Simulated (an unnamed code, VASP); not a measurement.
## Two plane-wave programs on Hg2O

```
Hg O
1.0
     3.79175    0.00000    0.00000
    -1.89588    3.28375    0.00000
     0.00000    0.00000    6.17080
Hg O
2 1
Direct
  0.33333 0.66667 0.50000
  0.66667 0.33333 0.00000
  0.66667 0.33333 0.50000
```

Alike in both runs: functional PBE; k mesh 4 × 4 × 3; occupations gaussian, width 0.15 eV; no spin polarisation.

The unnamed code relaxed the structure, and its values are those at the end. VASP's run is a single point on that final structure, the one shown.

|  | VASP | unnamed code |
| --- | --- | --- |
| version | VASP 6.6.1 | unnamed code |
| potentials or method | VASP PAW PBE potentials, release 64 (Hg_sv_GW, O) | scalar-relativistic, plane waves, PAW |
| plane-wave cutoff (eV) | 700 | 420 |
| valence electrons in the cell | 46 | 46 |

The unnamed code gave:

```
gap on the k mesh at the Fermi level (eV) : none
pressure (GPa)                            : 0.1
```

**Question.** What did VASP give for the same quantities?

**Answer.** gap on the k mesh at the Fermi level (eV): none; pressure (GPa): -0.1.

A gap of «none» marks a metal or a gap that the smearing closes.

The k mesh is coarse, so the values compare programs but aren't converged. Neither program's run includes spin-orbit coupling.

How long it took:

|  | unnamed code | VASP |
| --- | --- | --- |
| wall time | 19 s | not given |
| run on | 1 thread | 1 core |
| processor | Arm Neoverse V1 | Intel Xeon Platinum 8559C (Emerald Rapids) |
| launch command | `dft run input.yaml --threads 1 --pin off --max-ram 2560MiB --backend cpu --events-out ev --progress --plain --runs-dir out` | `mpirun -np 1 vasp_std > vasp.out` |

Each run was timed once on a host shared with other jobs, which can slow it. The unnamed code's time covers its whole relaxation, of 11 steps. The unnamed code was a development build. These times show the scale of the cost.
